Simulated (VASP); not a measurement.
# Ga2Sb2CO in VASP: a series of runs, part 2 of 2

VASP 6.6.1. The steps go on from the part before.

## 3. Single point, PBE+D3(BJ)

INCAR reads:

```
SYSTEM = Ga2Sb2CO
PREC = Accurate
ENCUT = 520
EDIFF = 1E-6
ISMEAR = 0
SIGMA = 0.1
LREAL = .FALSE.
LASPH = .TRUE.
NELM = 80
ALGO = Normal
ISIF = 2
LWAVE = .FALSE.
LCHARG = .FALSE.
LDIPOL = .TRUE.
IDIPOL = 3
DIPOL = 0.5 0.5 0.352
GGA = PE
IVDW = 12
NBANDS = 32
```

KPOINTS reads:

```
Automatic mesh
0
G
  6 6 1
  0 0 0
```

POSCAR reads:

```
Ga2Sb2CO
1.0
    4.3343814647      0.0000000000      0.0000000000
   -2.1671907324      3.7536844581      0.0000000000
    0.0000000000      0.0000000000     23.6197422994
Sb Ga O C
2 2 1 1
Direct
    0.0000000000      0.0000000000      0.1693498578
    0.3333333333      0.6666666667      0.3259656336
    0.3333333333      0.6666666667      0.2068080104
    0.6666666667      0.3333333333      0.3585874135
    0.8888888889      0.4444444444      0.5025347927
    0.8888888889      0.4444444444      0.5512228768
```

Potentials or basis: VASP PAW PBE potentials, release 64 (Sb, Ga_d, O, C).

On the command line:

```
cat potpaw_PBE.64/Sb/POTCAR potpaw_PBE.64/Ga_d/POTCAR potpaw_PBE.64/O/POTCAR potpaw_PBE.64/C/POTCAR > POTCAR
mpirun -np 1 vasp_std > vasp.out
```

OUTCAR:

```text
SYSTEM = Ga2Sb2CO
   PREC = Accurate
   ENCUT = 520
   EDIFF = 1E-6
   ISMEAR = 0
   LREAL = .FALSE.
   LASPH = .TRUE.
   NELM = 80
   ISIF = 2
   GGA = PE
   IVDW = 12
 IVDW          = 12

 ion  position               nearest neighbor table
   1  0.000  0.000  0.169-   3 2.65   3 2.65   3 2.65
   2  0.333  0.667  0.326-   4 2.62   4 2.62   4 2.62   3 2.81
   3  0.333  0.667  0.207-   1 2.65   1 2.65   1 2.65   2 2.81
   4  0.667  0.333  0.359-   2 2.62   2 2.62   2 2.62
   5  0.889  0.444  0.503-   6 1.15
   6  0.889  0.444  0.551-   5 1.15

  LATTYP: Found a hexagonal cell.
 ALAT       =     4.3343814647
 C/A-ratio  =     5.4493916818

  Lattice vectors:

 A1 = (   4.3343814647,   0.0000000000,   0.0000000000)
 A2 = (  -2.1671907324,   3.7536844581,   0.0000000000)
 A3 = (   0.0000000000,   0.0000000000,  23.6197422994)

Analysis of symmetry for initial positions (statically):
=====================================================================
 Subroutine PRICEL returns:
 Original cell was already a primitive cell.

 Routine SETGRP: Setting up the symmetry group for a
 hexagonal supercell.

 Subroutine GETGRP returns: Found  2 space group operations
 (whereof  2 operations were pure point group operations)
 out of a pool of 24 trial point group operations.

The static configuration has the point symmetry C_1h.

Analysis of symmetry for dynamics (positions and initial velocities):
=====================================================================
 Subroutine PRICEL returns:
 Original cell was already a primitive cell.

 Routine SETGRP: Setting up the symmetry group for a
 hexagonal supercell.

 Subroutine GETGRP returns: Found  2 space group operations
 (whereof  2 operations were pure point group operations)
 out of a pool of 24 trial point group operations.

The dynamic configuration has the point symmetry C_1h.

 Subroutine INISYM returns: Found  2 space group operations
 (whereof  2 operations are pure point group operations),
[... 119 lines left out ...]
   AEXX    =    0.0000 exact exchange contribution
   IVDW    =    12    specifies the selected vdW correction
   LEPSILON=     F    determine dielectric tensor
   LRPA    =     F    only Hartree local field effects (RPA)
 non-spin polarized calculation
 Gauss-broadening in eV      SIGMA  =   0.10
  energy-cutoff  :      520.00
  volume of cell :      384.29
 maximum number of plane-waves:     10378
   NGX = 17   NGY = 17   NGZ = 87

 dipolmoment           0.000000      0.000000      0.000050 electrons x Angstroem

 number of electron      46.0000007 magnetization

 dipolmoment           0.000000      0.000000     -0.112350 electrons x Angstroem

 Free energy of the ion-electron system (eV)
  ---------------------------------------------------
  ext. energy  EPLUGINS =         0.00000000
  ---------------------------------------------------
  free energy    TOTEN  =       -28.25534890 eV

  energy without entropy =      -28.24880895  energy(sigma->0) =      -28.25207893

 E-fermi :  -0.9027     XC(G=0):  -4.1437

 val. band max:       -0.9245665133   @ k =   0.0000   0.0000   0.0000
 cond. band min:      -0.8716151684   @ k =   0.3333   0.3333   0.0000
 fundamental gap:      0.0529513449
 Fermi energy:        -0.9026967238

 k-point     1 :       0.0000    0.0000    0.0000
  band No.  band energies     occupation
      1     -26.9568      2.00000
      2     -16.4897      2.00000
      3     -16.4431      2.00000
      4     -16.4421      2.00000
      5     -16.3805      2.00000
      6     -16.3797      2.00000
[... 444 lines left out ...]
     31       4.3627      0.00000
     32       4.5897      0.00000

------------------------ aborting loop because EDIFF is reached ----------------------------------------

 vacuum level on the upper side and lower side of the slab       (xc-potential included)        -0.667         0.546

 Edisp (eV)   -0.98473

 E8    (eV) :    -0.4591

  FORCE on cell =-STRESS in cart. coord.  units (eV):
  Direction    XX          YY          ZZ          XY          YZ          ZX
  --------------------------------------------------------------------------------------
  -------------------------------------------------------------------------------------
  Total      -0.01818    -0.02271    -1.04461     0.00393     0.00068     0.00117
  in kB      -0.07580    -0.09470    -4.35516     0.01637     0.00282     0.00488
  external pressure =       -1.51 kB  Pullay stress =        0.00 kB

 VOLUME and BASIS-vectors are now :
 -----------------------------------------------------------------------------
  energy-cutoff  :      520.00
  volume of cell :      384.29
      direct lattice vectors                 reciprocal lattice vectors
     4.334381465  0.000000000  0.000000000     0.230713427  0.133202459  0.000000000
    -2.167190732  3.753684458  0.000000000     0.000000000  0.266404918  0.000000000
     0.000000000  0.000000000 23.619742299     0.000000000  0.000000000  0.042337464

 POSITION                                       TOTAL-FORCE (eV/Angst)
 -----------------------------------------------------------------------------------
      0.00000      0.00000      4.00000         0.003166      0.001828      0.171398
     -0.00000      2.50246      7.69922        -0.002919     -0.001685     -0.010436
     -0.00000      2.50246      4.88475        -0.000456     -0.000263     -0.151726
      2.16719      1.25123      8.46974        -0.004052     -0.002339     -0.018284
      2.88959      1.66830     11.86974         0.006982      0.004031      0.704706
      2.88959      1.66830     13.01974        -0.002721     -0.001571     -0.695658
 -----------------------------------------------------------------------------------
    total drift:                                0.000264      0.000155      0.001088

  FREE ENERGIE OF THE ION-ELECTRON SYSTEM (eV)
  ---------------------------------------------------
  free  energy   TOTEN  =       -29.2400771206 eV

  energy  without entropy=      -29.2335371693  energy(sigma->0) =      -29.23680714

 vacuum level on the upper side and lower side of the slab         2.713         3.964
```

OSZICAR:

```text
N       E                     dE             d eps       ncg     rms          rms(c)
DAV:   1     0.331377857022E+03    0.33138E+03   -0.18782E+04   896   0.126E+03
DAV:   2     0.200359678515E+02   -0.31134E+03   -0.29823E+03  1024   0.291E+02
DAV:   3    -0.269771021678E+02   -0.47013E+02   -0.46506E+02  1088   0.113E+02
DAV:   4    -0.293938731306E+02   -0.24168E+01   -0.24004E+01  1208   0.276E+01
[... 13 lines left out ...]
DAV:  18    -0.282553103551E+02   -0.26436E-04   -0.54294E-06   920   0.924E-03    0.303E-03
DAV:  19    -0.282553419558E+02   -0.31601E-04   -0.84380E-06   752   0.862E-03    0.128E-03
DAV:  20    -0.282553462224E+02   -0.42666E-05   -0.65432E-07   816   0.360E-03    0.534E-04
DAV:  21    -0.282553481639E+02   -0.19415E-05   -0.23810E-07   688   0.213E-03    0.490E-04
DAV:  22    -0.282553489017E+02   -0.73780E-06   -0.12954E-07   672   0.150E-03
   1 F= -.29240077E+02 E0= -.29236807E+02  d E =-.653995E-02
```

stdout:

```text
POSCAR found type information on POSCAR SbGaO C
 POSCAR found :  4 types and       6 ions
 scaLAPACK will be used
 LDA part: xc-table for (Slater+PW92), standard interpolation
 POSCAR, INCAR and KPOINTS ok, starting setup
 FFT: planning ... GRIDC
 FFT: planning ... GRID_SOFT
 FFT: planning ... GRID
 WAVECAR not read
 entering main loop
```

Wall time 2.3 min (1 thread of Intel Xeon 6975P-C (Granite Rapids), shared host); peak memory 0.55 GiB.

What came out:

- Free energy: -29.2401 eV
- Largest force: 0.705 eV/Å
- Band gap on the k mesh: 0.05 eV (least direct gap 0.12 eV)
- Dispersion energy per atom: -0.164 eV

Forces on the atoms (eV/Å):
```
Sb   0.003  0.002  0.171
Sb  -0.003 -0.002 -0.010
Ga   0.000  0.000 -0.152
Ga  -0.004 -0.002 -0.018
O    0.007  0.004  0.705
C   -0.003 -0.002 -0.696
```

Levels at points of the mesh, in eV from the valence-band top:
```csv
k point,band 21,band 22,band 23,band 24,band 25,band 26
"(0.00, 0.00, 0.00)",-1.15,0.00,0.00,0.12,0.88,1.29
"(0.50, 0.00, 0.00)",-2.49,-1.30,-1.20,0.39,0.55,1.15
"(0.00, 0.50, 0.00)",-2.49,-1.30,-1.19,0.38,0.54,1.14
```

Caveat: spin-orbit coupling is left out, which moves the levels of the heavy elements.

## 4. Single point, PBE+D3(BJ)

INCAR reads:

```
SYSTEM = Ga2Sb2CO
  PREC = Accurate
  ENCUT = 520
  EDIFF = 1E-6
  ISMEAR = 0
  SIGMA = 0.1
  LREAL = .FALSE.
  LASPH = .TRUE.
  NELM = 120
  ALGO = Normal
  ISIF = 2
  LWAVE = .FALSE.
  LCHARG = .FALSE.
  LDIPOL = .TRUE.
  IDIPOL = 3
  DIPOL = 0.5 0.5 0.352
  GGA = PE
  IVDW = 12
  NBANDS = 42
  GGA_COMPAT = .FALSE.
  NELMDL = -8
```

KPOINTS is that of step 3.

POSCAR: that of step 3 with these lines changed.

```diff
@@ -12,3 +12,3 @@
     0.6666666667      0.3333333333      0.3585874135
-    0.8888888889      0.4444444444      0.5025347927
-    0.8888888889      0.4444444444      0.5512228768
+    1.1111111111      0.5555555556      0.5025347927
+    1.1111111111      0.5555555556      0.5512228768
```

Potentials or basis: VASP PAW PBE potentials, release 64 (Sb_d_GW, Ga_d, O, C).

On the command line:

```
cat potpaw_PBE.64/Sb_d_GW/POTCAR potpaw_PBE.64/Ga_d/POTCAR potpaw_PBE.64/O/POTCAR potpaw_PBE.64/C/POTCAR > POTCAR
mpirun -np 1 vasp_std > vasp.out
```

It took 4.4 min on 1 thread of Intel Xeon 6975P-C (Granite Rapids), shared host; peak memory 0.6 GiB.

The run converged. Its results:

```
Free energy                : -29.2858 eV
Largest force              : 0.694 eV/Å
Band gap on the k mesh     : 0.03 eV (least direct gap 0.15 eV)
Dispersion energy per atom : -0.164 eV
```

Forces in eV/Å, atoms in the order of the input:
```
Sb   0.003  0.002  0.169
Sb  -0.002 -0.001 -0.024
Ga  -0.001  0.000 -0.145
Ga  -0.001 -0.001  0.002
O    0.001  0.000  0.692
C    0.000  0.000 -0.694
```

Levels at points of the mesh, in eV from the valence-band top:
| k point | band 29 | band 30 | band 31 | band 32 | band 33 | band 34 | band 35 | band 36 | band 37 | band 38 |
| --- | --- | --- | --- | --- | --- | --- | --- | --- | --- | --- |
| (0.00, 0.00, 0.00) | -2.12 | -1.13 | -1.13 | 0.00 | 0.00 | 0.15 | 0.89 | 1.42 | 1.42 | 1.74 |
| (0.50, 0.00, 0.00) | -5.73 | -2.53 | -2.47 | -1.30 | -1.21 | 0.37 | 0.68 | 1.18 | 1.28 | 1.67 |
| (0.00, 0.50, 0.00) | -5.73 | -2.53 | -2.47 | -1.30 | -1.20 | 0.37 | 0.66 | 1.18 | 1.29 | 1.66 |

Caveat: spin-orbit coupling is left out, which moves the levels of the heavy elements.

## 5. Single point, PBE+D3(BJ)

INCAR reads:

```
SYSTEM = Ga2Sb2CO
PREC = Accurate
ENCUT = 520
EDIFF = 1E-6
ISMEAR = 0
SIGMA = 0.1
LREAL = .False.
LASPH = .True.
NELM = 120
ALGO = Normal
ISIF = 2
LWAVE = .False.
LCHARG = .False.
LDIPOL = .True.
IDIPOL = 3
DIPOL = 0.5 0.5 0.352
GGA = PE
IVDW = 12
NBANDS = 42
GGA_COMPAT = .False.
NELMDL = -8
```

KPOINTS reads:

```
Automatic mesh
0
Gamma
  6 6 1
  0 0 0
```

POSCAR: that of step 4 with these lines changed.

```diff
@@ -12,3 +12,3 @@
     0.6666666667      0.3333333333      0.3585874135
-    1.1111111111      0.5555555556      0.5025347927
-    1.1111111111      0.5555555556      0.5512228768
+    0.8888888889      0.7777777778      0.5025347927
+    0.8888888889      0.7777777778      0.5512228768
```

On the command line:

```
cat potpaw_PBE.64/Sb_d_GW/POTCAR potpaw_PBE.64/Ga_d/POTCAR potpaw_PBE.64/O/POTCAR potpaw_PBE.64/C/POTCAR > POTCAR
mpirun -np 1 vasp_std > vasp.out
```

It took 7.6 min on 1 thread of Intel Xeon Platinum 8259CL at 2.50GHz (Skylake/Cascade Lake), shared host; peak memory 0.6 GiB.

Results (log left out):

```
Free energy                : -29.2934 eV
Largest force              : 0.695 eV/Å
Band gap on the k mesh     : 0.04 eV (least direct gap 0.14 eV)
Dispersion energy per atom : -0.164 eV
```

Forces in eV/Å, atoms in the order of the input:
```
Sb   0.000  0.000  0.171
Sb   0.000 -0.004 -0.003
Ga   0.000  0.000 -0.152
Ga   0.000 -0.005  0.008
O    0.000  0.012  0.671
C    0.000 -0.004 -0.695
```

Levels at points of the mesh, in eV from the valence-band top:
| k point | band 30 | band 31 | band 32 | band 33 | band 34 | band 35 | band 36 | band 37 |
| --- | --- | --- | --- | --- | --- | --- | --- | --- |
| (0.00, 0.00, 0.00) | -1.13 | -1.13 | 0.00 | 0.00 | 0.14 | 0.89 | 1.45 | 1.45 |
| (0.50, 0.00, 0.00) | -2.54 | -2.47 | -1.30 | -1.20 | 0.40 | 0.68 | 1.19 | 1.31 |
| (0.00, 0.50, 0.00) | -2.53 | -2.47 | -1.30 | -1.20 | 0.36 | 0.70 | 1.18 | 1.31 |

Caveat: spin-orbit coupling is left out, which moves the levels of the heavy elements.

## 6. Overview

```tsv
potentials or basis	cell	gap on the mesh (eV)	largest force (eV/Å)
VASP PAW PBE potentials, release 64 (Sb, Ga_d, O, C)	as given, atomic positions A	0.05	0.70
VASP PAW PBE potentials, release 64 (Sb, Ga_d, O, C)	as given, atomic positions B	0.05	0.70
VASP PAW PBE potentials, release 64 (Sb_d_GW, Ga_d, O, C)	as given, atomic positions C	0.03	0.69
VASP PAW PBE potentials, release 64 (Sb_d_GW, Ga_d, O, C)	as given, atomic positions D	0.04	0.69
```

Alike in all rows: task single point; level PBE+D3(BJ); no spin polarisation; k mesh 6 × 6 × 1; cutoff (eV) 520; smearing gaussian 0.1 eV.

Caveats: spin-orbit coupling is left out, which moves the levels of the heavy elements.

Absolute energies hang on the potentials; compare differences alone.
